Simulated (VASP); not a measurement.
Set up this calculation in VASP 6.6.1, as the native input.

| Quantity | Value |
| --- | --- |
| Task | electric field gradients |
| Functional | PBEsol |
| Potentials or basis | VASP PAW PBE potentials, release 64 (Zr_sv, B) |
| Cutoff | 420 eV |
| k mesh | 12 × 12 × 9 |
| Occupations | fermi-dirac, width 0.05 eV |
| Spin | no spin polarisation |
| Dipole correction | no |
| Further INCAR settings | ALGO = Normal; EDIFF = 1e-08; NBANDS = 16 |

The structure of ZrB2 lies in POSCAR:

```
ZrB2
1.0
    3.1700000000      0.0000000000      0.0000000000
   -1.5850000000      2.7453005300      0.0000000000
    0.0000000000      0.0000000000      3.5330000000
Zr B
1 2
Direct
    0.0000000000      0.0000000000      0.0000000000
    0.3333333333      0.6666666667      0.5000000000
    0.6666666667      0.3333333333      0.5000000000
```

The input as run:

INCAR

```
PREC     = Accurate       # precision mode
ENCUT    = 420            # plane-wave cutoff, eV
EDIFF    = 1E-8           # SCF threshold, eV
ISMEAR   = -1             # smearing method
SIGMA    = 0.05           # smearing width, eV
LREAL    = F              # projectors in reciprocal space
LASPH    = T              # aspherical terms in the spheres
NELM     = 120            # most SCF steps
ALGO     = Normal         # electronic algorithm
ISIF     = 2              # what is computed and relaxed
LWAVE    = F              # write WAVECAR
LCHARG   = F              # write CHGCAR
GGA      = PS             # functional
LEFG     = T            
NBANDS   = 16             # bands
GGA_COMPAT= F
```

KPOINTS

```
regular mesh
0
Gamma
  12 12 9
```

Potentials or basis: VASP PAW PBE potentials, release 64 (Zr_sv, B).

Command:

```console
$ cat potpaw_PBE.64/Zr_sv/POTCAR potpaw_PBE.64/B/POTCAR > POTCAR
$ mpirun -np 1 vasp_std > vasp.out
```

It gave:

```yaml
Pressure: -3.8 GPa
Band_gap_on_the_k_mesh: zero (bands 9 and 10 overlap by 1.29 eV)
Largest_electric_field_gradient_by_atom: Zr +43.5; B +1.8 V/Å²
```

Caveat: the cell stands under tension; without QUAD_EFG the Cq values of the log hold for a quadrupole moment of 1 mb, not for the nuclei; the PAW data sets were made with another functional, which shifts forces and pressure a little.

Run time: 21 s on 1 thread of Intel Xeon 8481C, on a shared host, peak memory 0.16 GiB.
